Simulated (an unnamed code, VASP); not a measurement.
# Two plane-wave programs on BeS

```
CELL_PARAMETERS angstrom
0.00000 2.42500 2.42500
2.42500 0.00000 2.42500
2.42500 2.42500 0.00000
ATOMIC_POSITIONS crystal
S 0.75000 0.75000 0.75000
Be 0.00000 0.00000 0.00000
```

Alike in both runs: functional PBE-based screened hybrid with a share of 0.25 of exact exchange and HFSCREEN = 0.3; k mesh 5 × 5 × 5; occupations fermi-dirac, width 0.05 eV; no spin polarisation.

|  | VASP | unnamed code |
| --- | --- | --- |
| version | VASP 6.6.1 | unnamed code |
| potentials or method | VASP PAW PBE potentials, release 64 (S, Be) | unnamed-code PAW |
| plane-wave cutoff (eV) | 520 | 420 |
| valence electrons in the cell | 8 | 8 |
| task | single point | band structure |

```csv
,VASP,unnamed code,unnamed code less VASP
gap on the k mesh at the Fermi level (eV),4.16,4.17,+0.008
pressure (GPa),0.3,0.4,+0.14
```

VASP's potentials were made for PBE, not for PBE-based screened hybrid.

The k mesh is coarse, so the values compare programs but aren't converged.

Cost of the runs:

|  | VASP | unnamed code |
| --- | --- | --- |
| wall time | not given | 20 s |
| run on | 1 core | 2 threads |
| processor | AMD EPYC 7R13 (Zen 3) | AMD EPYC 7R13 (Zen 3) |
| GPUs | none | 1 NVIDIA H100 GPU |
| launch command | `mpirun -np 1 vasp_std > vasp.out` | not recorded |

Each run was timed once on a shared host, so it is rough. A run may also have computed things that aren't shown. The unnamed code was a development build.
